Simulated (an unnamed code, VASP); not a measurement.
Two plane-wave programs on SiC

File INCAR:

```
SYSTEM = SiC
PREC     = Accurate       ! precision mode
ENCUT    = 520            ! plane-wave cutoff, eV
EDIFF    = 1E-6           ! SCF threshold, eV
ISMEAR   = 0              ! smearing method
SIGMA    = 0.02           ! smearing width, eV
LREAL    = .False.        ! projectors in reciprocal space
LASPH    = .True.         ! aspherical terms in the spheres
NELM     = 80             ! most SCF steps
ALGO     = Normal         ! electronic algorithm
ISIF     = 2              ! what is computed and relaxed
LWAVE    = .False.        ! write WAVECAR
LCHARG   = .True.         ! write CHGCAR
GGA      = PS             ! functional
LELF     = .True.         ! ELF
LVHAR    = .True.       
NBANDS   = 36             ! bands
```

Contents of KPOINTS:

```
regular mesh
0
Gamma
  12 12 2
  0 0 0
```

POSCAR

```
SiC
1.0
    3.0949980732      0.0000000000      0.0000000000
   -1.5474990366      2.6803469561      0.0000000000
    0.0000000000      0.0000000000     15.1864399598
Si C
6 6
Direct
    0.0000000000      0.0000000000      0.1250399221
    0.0000000000      0.0000000000      0.6250399221
    0.3333333333      0.6666666667      0.2918177992
    0.6666666667      0.3333333333      0.7918177992
    0.3333333333      0.6666666667      0.9583095063
    0.6666666667      0.3333333333      0.4583095063
    0.0000000000      0.0000000000     -0.0003123164
    0.0000000000      0.0000000000      0.4996876836
    0.3333333333      0.6666666667      0.1668296831
    0.6666666667      0.3333333333      0.6668296831
    0.3333333333      0.6666666667      0.8333154056
    0.6666666667      0.3333333333      0.3333154056
```

Input for the unnamed code:

```yaml
crystal:
  lattice:
    - [3.0949980732, 0.0, 0.0]
    - [-1.5474990366, 2.6803469561, 0.0]
    - [0.0, 0.0, 15.1864399598]
  atoms:
    - { symbol: Si, position: [0.0, 0.0, 0.1250399221] }
    - { symbol: Si, position: [0.0, 0.0, 0.6250399221] }
    - { symbol: Si, position: [0.3333333333, 0.6666666667, 0.2918177992] }
    - { symbol: Si, position: [0.6666666667, 0.3333333333, 0.7918177992] }
    - { symbol: Si, position: [0.3333333333, 0.6666666667, 0.9583095063] }
    - { symbol: Si, position: [0.6666666667, 0.3333333333, 0.4583095063] }
    - { symbol: C, position: [0.0, 0.0, -0.0003123164] }
    - { symbol: C, position: [0.0, 0.0, 0.4996876836] }
    - { symbol: C, position: [0.3333333333, 0.6666666667, 0.1668296831] }
    - { symbol: C, position: [0.6666666667, 0.3333333333, 0.6668296831] }
    - { symbol: C, position: [0.3333333333, 0.6666666667, 0.8333154056] }
    - { symbol: C, position: [0.6666666667, 0.3333333333, 0.3333154056] }
basis:
  ecutwfc: 420
kpoints:
  mp_grid: { grid: [12, 12, 2] }
  band_path:
    path:
      - [[0.0, 0.0, 0.0], [0.5, 0.0, 0.0], [0.33333333, 0.33333333, 0.0], [0.0, 0.0, 0.0], [0.0, 0.0, 0.5], [0.5, 0.0, 0.5], [0.33333333, 0.33333333, 0.5], [0.0, 0.0, 0.5]]
      - [[0.5, 0.0, 0.5], [0.5, 0.0, 0.0]]
      - [[0.33333333, 0.33333333, 0.5], [0.33333333, 0.33333333, 0.0]]
    npoints: 10
hamiltonian:
  xc: pbesol
scf:
  occupations: { method: gaussian, width: 0.02 }
  n_extra_bands: 30
output:
  forces: true
  stress: true
  eigenvalues: true
  populations: true
  dos: { projected: true, de: 0.02, nscf_kmesh: { grid: [18, 18, 3] } }
  bader: false
  write_density: true
  write_potential: true
  elf: true
  volumetric_format: npy
```

Alike in both runs: task single point; functional PBEsol; k mesh 12 × 12 × 2; occupations gaussian, width 0.02 eV; no spin polarisation.

|  | VASP | unnamed code |
| --- | --- | --- |
| version | VASP 6.6.1 | unnamed code |
| potentials or method | VASP PAW PBE potentials, release 64 (Si, C) | scalar-relativistic, plane waves, PAW |
| plane-wave cutoff (eV) | 520 | 420 |
| valence electrons in the cell | 48 | 48 |

```csv
,VASP,unnamed code,unnamed code less VASP
gap on the k mesh at the Fermi level (eV),1.92,1.92,+0.008
least direct gap on the mesh (eV),3.02,3.02,+0.009
pressure (GPa),-3.0,-3.4,-0.34
```

VASP's potentials were made for PBE, not for PBEsol.

Cost of the runs:

- unnamed code: 42 s of wall time on 2 threads of an Intel Xeon Platinum 8488C (Sapphire Rapids), started by `dft run input.yaml --threads 2 --pin off --max-ram 5120MiB --backend cpu --events-out ev --progress --plain --runs-dir out`.

Each time is that of a single run on a host shared with other jobs, which can slow it. A time includes anything else that the run computed. The unnamed code was a development build. These times show the scale of the cost.
